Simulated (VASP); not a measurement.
# ZnO in VASP: notebook, part 2 of 2

VASP 6.6.1.

## 3. Single point, PBE

This run uses another cell than the first one.

The input, INCAR:

```
  PREC = Accurate
  ENCUT = 520
  EDIFF = 1E-6
  ISMEAR = 0
  SIGMA = 0.02
  LREAL = False
  LASPH = True
  NELM = 120
  ALGO = Normal
  ISIF = 2
  LWAVE = False
  LCHARG = True
  LDIPOL = True
  IDIPOL = 3
  DIPOL = 0.5 0.5 0.500
  GGA = PE
  LELF = True
  LVHAR = True
  LVACPOTAV = True
  NBANDS = 16
  GGA_COMPAT = False
  NELMDL = -8
```

The input, KPOINTS:

```
Automatic mesh
0
Gamma
  9 9 1
```

The input, POSCAR:

```
ZnO
1.0
    3.4090000000      0.0000000000      0.0000000000
   -1.7045000000      2.9522806015      0.0000000000
    0.0000000000      0.0000000000     28.0000000000
Zn O
1 1
Direct
    0.3333333333      0.6666666667      0.5076607143
    0.6666666667      0.3333333333      0.4923392857
```

Potentials or basis: VASP PAW PBE potentials, release 64 (Zn, O).

On the command line:

```
$ cat potpaw_PBE.64/Zn/POTCAR potpaw_PBE.64/O/POTCAR > POTCAR
$ mpirun -np 1 vasp_std > vasp.out
```

OUTCAR:

```text
PREC = Accurate
   ENCUT = 520
   EDIFF = 1E-6
   ISMEAR = 0
   LREAL = False
   LASPH = True
   NELM = 120
   ISIF = 2
   GGA = PE
   NELMDL = -8

 ion  position               nearest neighbor table
   1  0.333  0.667  0.508-   2 2.01   2 2.01   2 2.01
   2  0.667  0.333  0.492-   1 2.01   1 2.01   1 2.01

  LATTYP: Found a hexagonal cell.
 ALAT       =     3.4090000000
 C/A-ratio  =     8.2135523614

  Lattice vectors:

 A1 = (   3.4090000000,   0.0000000000,   0.0000000000)
 A2 = (  -1.7045000000,   2.9522806015,   0.0000000000)
 A3 = (   0.0000000000,   0.0000000000,  28.0000000000)

Analysis of symmetry for initial positions (statically):
=====================================================================
 Subroutine PRICEL returns:
 Original cell was already a primitive cell.

 Routine SETGRP: Setting up the symmetry group for a
 hexagonal supercell.

 Subroutine GETGRP returns: Found  6 space group operations
 (whereof  6 operations were pure point group operations)
 out of a pool of 24 trial point group operations.

The static configuration has the point symmetry C_3v.

Analysis of symmetry for dynamics (positions and initial velocities):
=====================================================================
 Subroutine PRICEL returns:
 Original cell was already a primitive cell.

 Routine SETGRP: Setting up the symmetry group for a
 hexagonal supercell.

 Subroutine GETGRP returns: Found  6 space group operations
 (whereof  6 operations were pure point group operations)
 out of a pool of 24 trial point group operations.

The dynamic configuration has the point symmetry C_3v.

 Subroutine INISYM returns: Found  6 space group operations
 (whereof  6 operations are pure point group operations),
 and found     1 'primitive' translations

----------------------------------------------------------------------------------------

                                     Primitive cell

[... 101 lines left out ...]
   LORBIT       =      0    0 simple, 1 ext, 2 COOP (PROOUT), +10 PAW based schemes
   GGA     = PE    functional components
   LHFCALC =     F    Hartree Fock is set to
   AEXX    =    0.0000 exact exchange contribution
   IVDW    =     0    specifies the selected vdW correction
   LEPSILON=     F    determine dielectric tensor
   LRPA    =     F    only Hartree local field effects (RPA)
 non-spin polarized calculation
 Gauss-broadening in eV      SIGMA  =   0.02
  energy-cutoff  :      520.00
  volume of cell :      281.80
 maximum number of plane-waves:      7627
 NGX is ok and might be reduce to    28
   NGX = 13   NGY = 13   NGZ =105

 dipolmoment           0.000000      0.000000      0.000000 electrons x Angstroem

 number of electron      18.0000001 magnetization

 dipolmoment           0.000000      0.000000     -0.135202 electrons x Angstroem

 Free energy of the ion-electron system (eV)
  ---------------------------------------------------
  ext. energy  EPLUGINS =         0.00000000
  ---------------------------------------------------
  free energy    TOTEN  =        -8.04842502 eV

  energy without entropy =       -8.04842502  energy(sigma->0) =       -8.04842502

 E-fermi :  -5.0943     XC(G=0):  -1.4728

 val. band max:       -5.2388265475   @ k =   0.0000   0.0000   0.0000
 cond. band min:      -3.7668542243   @ k =   0.0000   0.0000   0.0000
 fundamental gap:      1.4719723232
 Fermi energy:        -5.0942930744

 k-point     1 :       0.0000    0.0000    0.0000
  band No.  band energies     occupation
      1     -21.6631      2.00000
      2     -10.6112      2.00000
      3     -10.6112      2.00000
      4     -10.0361      2.00000
      5      -9.8614      2.00000
      6      -9.8614      2.00000
[... 205 lines left out ...]
      3     -10.1914      2.00000
      4     -10.0974      2.00000
      5      -9.7900      2.00000
      6      -9.4008      2.00000
[... 8 lines left out ...]
     15       5.0177      0.00000
     16       5.1563      0.00000

------------------------ aborting loop because EDIFF is reached ----------------------------------------

  FORCE on cell =-STRESS in cart. coord.  units (eV):
  Direction    XX          YY          ZZ          XY          YZ          ZX
  --------------------------------------------------------------------------------------
  -------------------------------------------------------------------------------------
  Total       -3.1222487     -3.1222487     -0.7034423     -0.0000000     -0.0000000     -0.0000000
  in kB      -17.7515145    -17.7515145     -3.9994144     -0.0000000     -0.0000000     -0.0000000
  external PRESSURE =     -13.1674811 kB  Pullay stress =       0.0000000 kB

 VOLUME and BASIS-vectors are now :
 -----------------------------------------------------------------------------
  energy-cutoff  :      520.00
  volume of cell :      281.80
      direct lattice vectors                 reciprocal lattice vectors
     3.409000000  0.000000000  0.000000000     0.293341156  0.169360595  0.000000000
    -1.704500000  2.952280602  0.000000000     0.000000000  0.338721190  0.000000000
     0.000000000  0.000000000 28.000000000     0.000000000  0.000000000  0.035714286

 POSITION                                       TOTAL-FORCE (eV/Angst)
 -----------------------------------------------------------------------------------
     -0.00000      1.96819     14.21450         0.000000     -0.000000     -1.604444
      1.70450      0.98409     13.78550        -0.000000      0.000000      1.604444
 -----------------------------------------------------------------------------------
    total drift:                               -0.000003      0.000002     -0.002620

  FREE ENERGIE OF THE ION-ELECTRON SYSTEM (eV)
  ---------------------------------------------------
  free  energy   TOTEN  =        -8.0484250199 eV

  energy  without entropy=       -8.0484250199  energy(sigma->0) =       -8.04842502

 vacuum level on the upper side and lower side of the slab        -0.662         1.768
```

stdout:

```text
POSCAR found type information on POSCAR ZnO
 POSCAR found :  2 types and       2 ions
 scaLAPACK will be used
 LDA part: xc-table for (Slater+PW92), standard interpolation
 POSCAR, INCAR and KPOINTS ok, starting setup
 FFT: planning ... GRIDC
 FFT: planning ... GRID_SOFT
 FFT: planning ... GRID
 WAVECAR not read
 entering main loop
 -----------------------------------------------------------------------------
|                                                                             |
|           W    W    AA    RRRRR   N    N  II  N    N   GGGG   !!!           |
|           W    W   A  A   R    R  NN   N  II  NN   N  G    G  !!!           |
|           W    W  A    A  R    R  N N  N  II  N N  N  G       !!!           |
|           W WW W  AAAAAA  RRRRR   N  N N  II  N  N N  G  GGG   !            |
|           WW  WW  A    A  R   R   N   NN  II  N   NN  G    G                |
|           W    W  A    A  R    R  N    N  II  N    N   GGGG   !!!           |
|                                                                             |
|     Did not find any points to average over, which means that no vacuum     |
|     field-free region was found. Please increase the size of  your cell     |
|     in the dimension of the dipole correction to obtain accurate            |
|     workfunction values.                                                    |
|                                                                             |
 -----------------------------------------------------------------------------
```

It took 2.3 min on 1 thread of Intel Xeon 8481C, shared host; peak memory 0.41 GiB.

What came out:

| Property | Result |
| --- | --- |
| Free energy | -8.0484 eV |
| Largest force | 1.604 eV/Å |
| Band gap on the k mesh | 1.47 eV |

Forces in eV/Å, atoms in the order of the input:
```
Zn   0.000  0.000 -1.604
O    0.000  0.000  1.604
```

Levels at points of the mesh, in eV from the valence-band top:
| k point | band 5 | band 6 | band 7 | band 8 | band 9 | band 10 | band 11 | band 12 | band 13 | band 14 |
| --- | --- | --- | --- | --- | --- | --- | --- | --- | --- | --- |
| (0.00, 0.00, 0.00) | -4.62 | -4.62 | -1.95 | 0.00 | 0.00 | 1.47 | 4.26 | 4.79 | 5.56 | 6.31 |
